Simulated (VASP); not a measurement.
# BP (Fdd2) in VASP: further runs

The runs below take BP through single point, relaxation of cell and atoms, with PBE.

Program: VASP 6.6.1. These are calculated values, not measurements. Logs are shortened: lines on timing, memory, paths and dates and some standing lists are left out, and cuts for length are marked.

## Step 1: The cell of the first run

Symmetry: Fdd2, No. 43, orthorhombic system. The conventional cell has a = 6.410 Å, b = 10.866 Å, c = 6.423 Å, α = 90.00°, β = 90.00°, γ = 90.00°. B (site symmetry 1) has 1 B at 1.77 Å and 3 P at 1.95 to 1.98 Å within 2.4 Å. P (site symmetry 1) has 4 B at 1.95 to 2.59 Å and 1 P at 2.23 Å within 2.6 Å.

## Step 2: Single point, PBE

INCAR reads:

```
PREC = Accurate
ENCUT = 520
EDIFF = 1E-6
ISMEAR = 0
SIGMA = 0.02
LREAL = F
LASPH = T
NELM = 100
ALGO = Normal
ISIF = 2
LWAVE = F
LCHARG = T
GGA = PE
LELF = T
LVHAR = T
NBANDS = 26
```

KPOINTS reads:

```
Automatic mesh
0
Gamma
  8 8 8
```

POSCAR reads:

```
BP
1.0
    0.0000000000      5.4330571508      3.2113982014
    3.2051178594      0.0000000000      3.2113982014
    3.2051178594      5.4330571508      0.0000000000
B P
4 4
Direct
    0.0295855107      0.3478576784      0.9053549995
    0.3478576784      0.0295855107      0.7172018115
    0.3446450005      0.5327981885      0.2204144893
    0.5327981885      0.3446450005      0.9021423216
    0.9208797928      0.5215406080      0.6557182828
    0.5215406080      0.9208797928      0.9018613163
    0.5942817172      0.3481386837      0.3291202072
    0.3481386837      0.5942817172      0.7284593920
```

Potentials or basis: VASP PAW PBE potentials, release 64 (B, P).

Run with:

```console
$ cat potpaw_PBE.64/B/POTCAR potpaw_PBE.64/P/POTCAR > POTCAR
$ mpirun -np 1 vasp_std > vasp.out
```

OUTCAR:

```text
PREC = Accurate
   ENCUT = 520
   EDIFF = 1E-6
   ISMEAR = 0
   LREAL = F
   LASPH = T
   NELM = 100
   ISIF = 2
   GGA = PE

 ion  position               nearest neighbor table
   1  0.030  0.348  0.905-   2 1.77   7 1.95   5 1.97   8 1.98
   2  0.348  0.030  0.717-   1 1.77   8 1.95   6 1.97   7 1.98
   3  0.345  0.533  0.220-   4 1.77   5 1.95   7 1.97   6 1.98
   4  0.533  0.345  0.902-   3 1.77   6 1.95   8 1.97   5 1.98
   5  0.921  0.522  0.656-   3 1.95   1 1.97   4 1.98   6 2.23   7 2.95   7 2.95
   6  0.522  0.921  0.902-   4 1.95   2 1.97   3 1.98   5 2.23   8 2.95   8 2.95
   7  0.594  0.348  0.329-   1 1.95   3 1.97   2 1.98   8 2.23   5 2.95   5 2.95
   8  0.348  0.594  0.728-   2 1.95   4 1.97   1 1.98   7 2.23   6 2.95   6 2.95

  LATTYP: Found a face centered orthorhombic cell.
 ALAT       =     6.4102357188
 B/A-ratio  =     1.0019594730
 C/A-ratio  =     1.6951193027

  Lattice vectors:

 A1 = (   0.0000000000,   5.4330571508,  -3.2113982014)
 A2 = (   3.2051178594,   5.4330571508,   0.0000000000)
 A3 = (   3.2051178594,   0.0000000000,  -3.2113982014)

Analysis of symmetry for initial positions (statically):
=====================================================================
 Subroutine PRICEL returns:
 Original cell was already a primitive cell.

 Routine SETGRP: Setting up the symmetry group for a
 face centered orthorhombic supercell.

 Subroutine GETGRP returns: Found  4 space group operations
 (whereof  2 operations were pure point group operations)
 out of a pool of  8 trial point group operations.

The static configuration has the point symmetry C_2 .
 The point group associated with its full space group is C_2v.

Analysis of symmetry for dynamics (positions and initial velocities):
=====================================================================
 Subroutine PRICEL returns:
 Original cell was already a primitive cell.

 Routine SETGRP: Setting up the symmetry group for a
 face centered orthorhombic supercell.

 Subroutine GETGRP returns: Found  4 space group operations
 (whereof  2 operations were pure point group operations)
 out of a pool of  8 trial point group operations.

The dynamic configuration has the point symmetry C_2 .
 The point group associated with its full space group is C_2v.

 Subroutine INISYM returns: Found  4 space group operations
 (whereof  2 operations are pure point group operations),
 and found     1 'primitive' translations

----------------------------------------------------------------------------------------

                                     Primitive cell

  volume of cell :     111.8439

  direct lattice vectors                    reciprocal lattice vectors
     0.000000000  5.433057151  3.211398201    -0.156000504  0.092029218  0.155695423
     3.205117859  0.000000000  3.211398201     0.156000504 -0.092029218  0.155695423
     3.205117859  5.433057151  0.000000000     0.156000504  0.092029218 -0.155695423

  length of vectors
     6.311195482  4.537164191  6.308002100     0.238844298  0.238844298  0.238844298

  position of ions in fractional coordinates (direct lattice)
     0.029585511  0.347857678  0.905354999
     0.347857678  0.029585511  0.717201811
     0.344645001  0.532798189  0.220414489
     0.532798189  0.344645001  0.902142322
     0.920879793  0.521540608  0.655718283
     0.521540608  0.920879793  0.901861316
     0.594281717  0.348138684  0.329120207
     0.348138684  0.594281717  0.728459392

  ion indices of the primitive-cell ions
   primitive index   ion index
                 1           1
                 2           2
                 3           3
                 4           4
                 5           5
                 6           6
                 7           7
                 8           8

----------------------------------------------------------------------------------------

 KPOINTS: Automatic mesh

Automatic generation of k-mesh.
 Grid dimensions read from file:
 generate k-points for:    8    8    8

 Generating k-lattice:

  Cartesian coordinates                     Fractional coordinates (reciprocal lattice)
    -0.019500063  0.011503652  0.019461928     0.125000000  0.000000000  0.000000000
     0.019500063 -0.011503652  0.019461928     0.000000000  0.125000000  0.000000000
     0.019500063  0.011503652 -0.019461928     0.000000000  0.000000000  0.125000000

  Length of vectors
     0.029855537  0.029855537  0.029855537

  Shift w.r.t. Gamma in fractional coordinates (k-lattice)
     0.000000000  0.000000000  0.000000000

 Subroutine IBZKPT returns following result:
 ===========================================

 Found     95 irreducible k-points:

 Following reciprocal coordinates:
            Coordinates               Weight
  0.000000  0.000000  0.000000      1.000000
  0.125000  0.000000  0.000000      8.000000
  0.250000  0.000000  0.000000      8.000000
  0.375000  0.000000  0.000000      8.000000
  0.500000  0.000000  0.000000      4.000000
  0.125000  0.125000  0.000000      2.000000
[... 16 lines left out ...]
  0.250000  0.000000  0.125000      8.000000
  0.375000  0.000000  0.125000      8.000000
 [... further k-points ...]
   k-points           NKPTS =     95   k-points in BZ     NKDIM =     95   number of bands    NBANDS=     26
   number of dos      NEDOS =    301   number of ions     NIONS =      8
   total plane-waves  NPLWV =  82944
   dimension x,y,z NGX =    48 NGY =   36 NGZ =   48
   dimension x,y,z NGXF=    96 NGYF=   72 NGZF=   96
   ions per type =               4   4
   NGX,Y,Z   is equivalent  to a cutoff of  12.64, 13.19, 12.65 a.u.
   NGXF,Y,Z  is equivalent  to a cutoff of  25.29, 26.38, 25.30 a.u.
 SYSTEM =  unknown system
   PREC   = accura    normal or accurate (medium, high low for compatibility)
   ISTART =      0    job   : 0-new  1-cont  2-samecut
   ICHARG =      2    charge: 1-file 2-atom 10-const
   ISPIN  =      1    spin polarized calculation?
   LNONCOLLINEAR =      F non collinear calculations
   LSORBIT =      F    spin-orbit coupling
   LASPH  =      T    aspherical Exc in radial PAW
   ENCUT  =  520.0 eV  38.22 Ry    6.18 a.u.  11.73  8.44 11.73*2*pi/ulx,y,z
   NELM   =    100;   NELMIN=  2; NELMDL= -5     # of ELM steps
   EDIFF  = 0.1E-05   stopping-criterion for ELM
   LREAL  =      F    real-space projection
   EDIFFG = 0.1E-04   stopping-criterion for IOM
   NSW    =      0    number of steps for IOM
   IBRION =     -1    ionic relax: 0-MD 1-quasi-New 2-CG
   NFREE  =      0    steps in history (QN), initial steepest desc. (CG)
   ISIF   =      2    stress and relaxation
   ISYM   =      2    0-nonsym 1-usesym 2-fastsym
   POTIM  = 0.5000    time-step for ionic-motion
   TEBEG  =    0.0;   TEEND  =   0.0 temperature during run
   PSTRESS=    0.0 pullay stress
   NELECT =      32.0000    total number of electrons
   NUPDOWN=      -1.0000    fix difference up-down
   EMIN   =  10.00;   EMAX   =-10.00  energy-range for DOS
   EFERMI =   0.00;   METHOD = LEGACY
   ISMEAR =     0;   SIGMA  =   0.02  broadening in eV -4-tet -1-fermi 0-gaus
   EFERMI_NEDOS =   21; number of points for ismear=-14 and -15
   IALGO  =     38    algorithm
   IMIX   =      4    mixing-type and parameters
     AMIX     =   0.40;   BMIX     =  1.00
     AMIX_MAG =   1.60;   BMIX_MAG =  1.00
  volume/ion in A,a.u.               =      13.98        94.35
  Fermi-wavevector in a.u.,A,eV,Ry     =   1.078750  2.038541 15.833112  1.163701
  Thomas-Fermi vector in A             =   2.214697
   LORBIT       =      0    0 simple, 1 ext, 2 COOP (PROOUT), +10 PAW based schemes
   GGA     = PE    functional components
   LHFCALC =     F    Hartree Fock is set to
   AEXX    =    0.0000 exact exchange contribution
   IVDW    =     0    specifies the selected vdW correction
   LEPSILON=     F    determine dielectric tensor
   LRPA    =     F    only Hartree local field effects (RPA)
 non-spin polarized calculation
 Gauss-broadening in eV      SIGMA  =   0.02
  energy-cutoff  :      520.00
  volume of cell :      111.84
 maximum number of plane-waves:      3041
   NGX = 23   NGY = 17   NGZ = 23

 number of electron      32.0000000 magnetization

 Free energy of the ion-electron system (eV)
  ---------------------------------------------------
  ext. energy  EPLUGINS =         0.00000000
  ---------------------------------------------------
  free energy    TOTEN  =       -48.84519109 eV

  energy without entropy =      -48.84519109  energy(sigma->0) =      -48.84519109

 E-fermi :   5.6849     XC(G=0):  -9.7603

 val. band max:        5.5489544643   @ k =   0.0000   0.0000   0.0000
 cond. band min:       6.7066990508   @ k =  -0.2500  -0.0000   0.1250
 fundamental gap:      1.1577445865
 Fermi energy:         5.6848932751

 k-point     1 :       0.0000    0.0000    0.0000
  band No.  band energies     occupation
      1      -9.9771      2.00000
      2      -6.8691      2.00000
      3      -5.8656      2.00000
      4      -3.6488      2.00000
      5      -2.2955      2.00000
      6      -1.6010      2.00000
[... 18 lines left out ...]
     25      11.0936      0.00000
     26      11.2394      0.00000

 k-point     2 :       0.1250    0.0000    0.0000
  band No.  band energies     occupation
      1      -9.8949      2.00000
      2      -7.0009      2.00000
      3      -5.7539      2.00000
      4      -4.0094      2.00000
      5      -2.6624      2.00000
      6      -1.6089      2.00000
[... 18 lines left out ...]
     25      11.1307      0.00000
[... 608 lines left out ...]
     25      11.5845      0.00000
     26      11.9497      0.00000

 k-point    24 :       0.3750    0.0000    0.1250
  band No.  band energies     occupation
      1      -9.5010      2.00000
      2      -7.8356      2.00000
      3      -5.3339      2.00000
      4      -4.4695      2.00000
      5      -2.7464      2.00000
      6      -1.7230      2.00000
[... 18 lines left out ...]
     25      11.9673      0.00000
     26      12.2248      0.00000

 [... further k-points ...]

------------------------ aborting loop because EDIFF is reached ----------------------------------------

  FORCE on cell =-STRESS in cart. coord.  units (eV):
  Direction    XX          YY          ZZ          XY          YZ          ZX
  --------------------------------------------------------------------------------------
  -------------------------------------------------------------------------------------
  Total       -0.2133784     -0.0758134     -0.1494315      0.0000000      0.0000000      0.0000000
  in kB       -3.0566710     -1.0860364     -2.1406242      0.0000000      0.0000000      0.0000000
  external PRESSURE =      -2.0944439 kB  Pullay stress =       0.0000000 kB

 VOLUME and BASIS-vectors are now :
 -----------------------------------------------------------------------------
  energy-cutoff  :      520.00
  volume of cell :      111.84
      direct lattice vectors                 reciprocal lattice vectors
     0.000000000  5.433057151  3.211398201    -0.156000504  0.092029218  0.155695423
     3.205117859  0.000000000  3.211398201     0.156000504 -0.092029218  0.155695423
     3.205117859  5.433057151  0.000000000     0.156000504  0.092029218 -0.155695423

 POSITION                                       TOTAL-FORCE (eV/Angst)
 -----------------------------------------------------------------------------------
      4.01669      5.07959      1.21212         0.010834      0.003844     -0.001019
      2.39354      5.78653      1.21212        -0.010834     -0.003844     -0.001019
      2.41414      3.07000      2.81782         0.010834     -0.003844     -0.001019
      3.99610      7.79611      2.81782        -0.010834      0.003844     -0.001019
      3.77325      8.56575      4.63219         0.025932     -0.010254      0.001019
      5.84210      7.73342      4.63219        -0.025932      0.010254      0.001019
      2.17069      5.01690      3.02649         0.025932      0.010254      0.001019
      4.23954      5.84922      3.02649        -0.025932     -0.010254      0.001019
 -----------------------------------------------------------------------------------
    total drift:                               -0.000001      0.000000     -0.000355

  FREE ENERGIE OF THE ION-ELECTRON SYSTEM (eV)
  ---------------------------------------------------
  free  energy   TOTEN  =       -48.8451910851 eV

  energy  without entropy=      -48.8451910851  energy(sigma->0) =      -48.84519109
```

Run time: 3 min. Hardware: 1 thread of Intel Xeon 6975P-C (Granite Rapids), shared host; peak memory 0.39 GiB.

Results:

```yaml
Free_energy: -48.8452 eV
Pressure: -0.2 GPa
Largest_force: 0.028 eV/Å
Band_gap_on_the_k_mesh: 1.16 eV, indirect (least direct gap 2.00 eV)
```

Forces in eV/Å, atoms in the order of the input:
```
B    0.011  0.004 -0.001
B   -0.011 -0.004 -0.001
B    0.011 -0.004 -0.001
B   -0.011  0.004 -0.001
P    0.026 -0.010  0.001
P   -0.026  0.010  0.001
P    0.026  0.010  0.001
P   -0.026 -0.010  0.001
```

Levels at points of the mesh, in eV from the valence-band top:
```tsv
k point	band 12	band 13	band 14	band 15	band 16	band 17	band 18	band 19	band 20	band 21
(0.00, 0.00, 0.00)	-2.55	-2.41	-1.50	-1.12	0.00	2.00	2.56	2.70	2.78	3.02
(0.50, 0.00, 0.00)	-3.14	-2.44	-2.35	-1.66	-1.11	1.25	1.65	2.96	3.23	3.76
(0.50, 0.50, 0.00)	-2.21	-1.89	-1.89	-1.42	-1.42	1.89	1.89	3.41	3.41	3.54
(0.50, 0.00, 0.50)	-4.00	-3.48	-3.48	-1.44	-1.44	1.93	1.93	2.95	2.95	4.20
(0.00, 0.50, 0.50)	-2.40	-1.73	-1.73	-1.56	-1.56	1.89	1.89	3.39	3.39	3.90
```

A k mesh can miss the band edges.

[end of part 1 of 2]
